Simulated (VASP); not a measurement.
The system is Si3Cl2.

```
Si Cl
1.0
     5.03239    0.00000    0.00000
    -2.51620    4.35818    0.00000
     0.00000    0.00000    5.53684
Si Cl
3 2
Direct
  0.83573 0.16427 0.77189
  0.83573 0.67146 0.77189
  0.32854 0.16427 0.77189
  0.33333 0.66667 0.94818
  0.00000 0.00000 0.58070
```

The cell was generated, and may not be a known phase.

```yaml
Program: VASP 6.6.1
Task: relaxation of cell and atoms
Functional: PBE
Potentials_or_basis: VASP PAW PBE potentials, release 64 (Si, Cl)
Cutoff: 500 eV
k_mesh: 4 × 4 × 3
Occupations: gaussian, width 0.2 eV
Spin: no spin polarisation
```

At the start: pressure 35.4 GPa; volume 24.29 Å³/atom.

Where does the relaxation end?

Over 29 steps the energy falls by 2049.8 meV/atom and the volume is 25.47 Å³/atom (+4.9 %); space group P3m1 (No. 156, to 0.1 Å) before and after.

Step by step:
```csv
step,energy change (eV),largest force (eV/Å),pressure (GPa),volume (Å³)
1,0.0000,24.8079,35.38,121.43
2,-6.9718,2.8678,-0.32,242.17
3,-7.2368,2.5089,-0.77,233.56
4,-7.5048,2.2103,-1.22,225.32
5,-9.6810,0.9028,-2.16,168.06
6,-9.4805,2.7779,3.23,143.49
7,-9.8441,0.6872,-1.16,159.74
8,-9.8644,0.6713,-0.37,155.37
9,-9.8655,0.5853,-0.52,156.13
10,-9.9431,0.4420,-0.44,154.31
11,-10.0352,0.1914,0.05,149.77
12,-10.0355,0.1770,0.10,149.44
13,-10.0417,0.1941,-0.07,149.80
14,-10.0539,0.2325,-0.55,150.90
15,-10.0502,0.4059,-1.43,153.05
16,-10.0569,0.2579,-0.90,151.74
17,-10.0590,0.2601,-0.90,151.58
18,-10.0651,0.2660,-0.88,151.10
19,-10.0770,0.2752,-0.85,150.12
20,-10.0983,0.2859,-0.80,148.16
21,-10.1316,0.3555,-0.71,144.16
22,-10.1597,0.7122,-0.43,135.87
23,-10.1585,0.5716,-0.55,138.93
24,-10.1876,0.4474,-0.59,136.58
25,-10.2213,0.2091,-0.59,131.11
26,-10.2214,0.1900,-0.58,130.60
27,-10.2337,0.1867,-0.19,129.18
28,-10.2422,0.1769,0.54,126.74
29,-10.2490,0.0778,0.26,127.37
```

Final structure:
```yaml
crystal:
  lattice:
    - [5.38361, 0.00000, 0.00000]
    - [-2.69180, 4.66234, 0.00000]
    - [0.00000, 0.00000, 5.07439]
  atoms:
    - { symbol: Si, position: [0.81768, 0.18232, 0.86164] }
    - { symbol: Si, position: [0.81768, 0.63535, 0.86164] }
    - { symbol: Si, position: [0.36465, 0.18232, 0.86164] }
    - { symbol: Cl, position: [0.33333, 0.66667, 0.82485] }
    - { symbol: Cl, position: [0.00000, 0.00000, 0.43479] }
```

Caveat: the k points lie up to 0.41 Å⁻¹ apart in the final cell; the relaxation stopped at a loose force limit of 0.08 eV/Å, so its end isn't a converged minimum.

The PBE cell relaxation behind this (5 atoms in its input) took 7.7 min on one MPI rank of Intel Xeon 8481C. The command was `mpirun -np 1 vasp_std > vasp.out`. The host was shared with other jobs, which can slow a run.
